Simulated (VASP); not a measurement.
Set up this calculation in VASP 6.6.1, as the native input.

```yaml
Task: single point
Functional: PBE
Potentials_or_basis: VASP PAW PBE potentials, release 64 (Cu)
Cutoff: 520 eV
k_mesh: 15 × 15 × 1
Occupations: fermi-dirac, width 0.1 eV
Spin: no spin polarisation
Dipole_correction: yes
k_mesh_for_the_DOS: 23 × 23 × 1
Occupations_for_the_DOS: tetrahedron
Further_INCAR_settings: ALGO = Normal; EDIFF = 1e-06; NBANDS = 30
```

The system is Cu, a slab with vacuum.

```
Cu
1.0
     2.56651    0.00000    0.00000
    -1.28326    2.22267    0.00000
     0.00000    0.00000   22.28660
Cu
4
Direct
  0.00000 0.00000 0.35896
  0.33333 0.66667 0.45299
  0.66667 0.33333 0.54701
  0.00000 0.00000 0.64104
```

One way to write it, as run:

POSCAR

```
Cu
1.0
    2.5665139637      0.0000000000      0.0000000000
   -1.2832569818      2.2226662917      0.0000000000
    0.0000000000      0.0000000000     22.2866000000
Cu
4
Direct
    0.0000000000      0.0000000000      0.3589589792
    0.3333333340      0.6666666660      0.4529863260
    0.6666666670      0.3333333330      0.5470136734
    0.0000000000      0.0000000000      0.6410410208
```

INCAR.step1

```
SYSTEM = Cu
PREC     = Accurate       ! precision mode
ENCUT    = 520            ! plane-wave cutoff, eV
EDIFF    = 1E-6           ! SCF threshold, eV
ISMEAR   = -1             ! smearing method
SIGMA    = 0.1            ! smearing width, eV
LREAL    = .False.        ! projectors in reciprocal space
LASPH    = .True.         ! aspherical terms in the spheres
NELM     = 100            ! most SCF steps
ALGO     = Normal         ! electronic algorithm
ISIF     = 2              ! what is computed and relaxed
LWAVE    = .False.        ! write WAVECAR
LCHARG   = .True.         ! write CHGCAR
LMAXMIX  = 4              ! l up to which the mixer works
LDIPOL   = .True.       
IDIPOL   = 3            
DIPOL    = 0.5 0.5 0.500
GGA      = PE             ! functional
NBANDS   = 30             ! bands
```

KPOINTS.step1

```
Automatic mesh
0
Gamma
  15 15 1
  0 0 0
```

INCAR.step2

```
SYSTEM = Cu
PREC     = Accurate       ! precision mode
ENCUT    = 520            ! plane-wave cutoff, eV
EDIFF    = 1E-6           ! SCF threshold, eV
ISMEAR   = -5             ! smearing method
SIGMA    = 0.1            ! smearing width, eV
LREAL    = .False.        ! projectors in reciprocal space
LASPH    = .True.         ! aspherical terms in the spheres
NELM     = 100            ! most SCF steps
ALGO     = Normal         ! electronic algorithm
ISIF     = 2              ! what is computed and relaxed
LWAVE    = .False.        ! write WAVECAR
LCHARG   = .False.        ! write CHGCAR
LMAXMIX  = 4              ! l up to which the mixer works
LDIPOL   = .True.       
IDIPOL   = 3            
DIPOL    = 0.5 0.5 0.500
GGA      = PE             ! functional
LORBIT   = 10             ! projections on sites
NBANDS   = 30             ! bands
NEDOS    = 1001           ! points of the DOS
ICHARG   = 11             ! starting density
```

KPOINTS.step2

```
Automatic mesh
0
Gamma
  23 23 1
  0 0 0
```

Potentials or basis: VASP PAW PBE potentials, release 64 (Cu).

Run with:

```console
$ cat potpaw_PBE.64/Cu/POTCAR > POTCAR
$ cp INCAR.step1 INCAR
$ cp KPOINTS.step1 KPOINTS
$ mpirun -np 1 vasp_std > vasp.out
$ cp INCAR.step2 INCAR
$ cp KPOINTS.step2 KPOINTS
$ mpirun -np 1 vasp_std > vasp.out
```

Results of the run:

The valence electrons inside the program's atomic spheres are Cu 9.91, 9.99 (each value once).

Wall time 8.3 min on 1 thread of Intel Xeon 8259CL (shared host), peak memory 0.32 GiB.
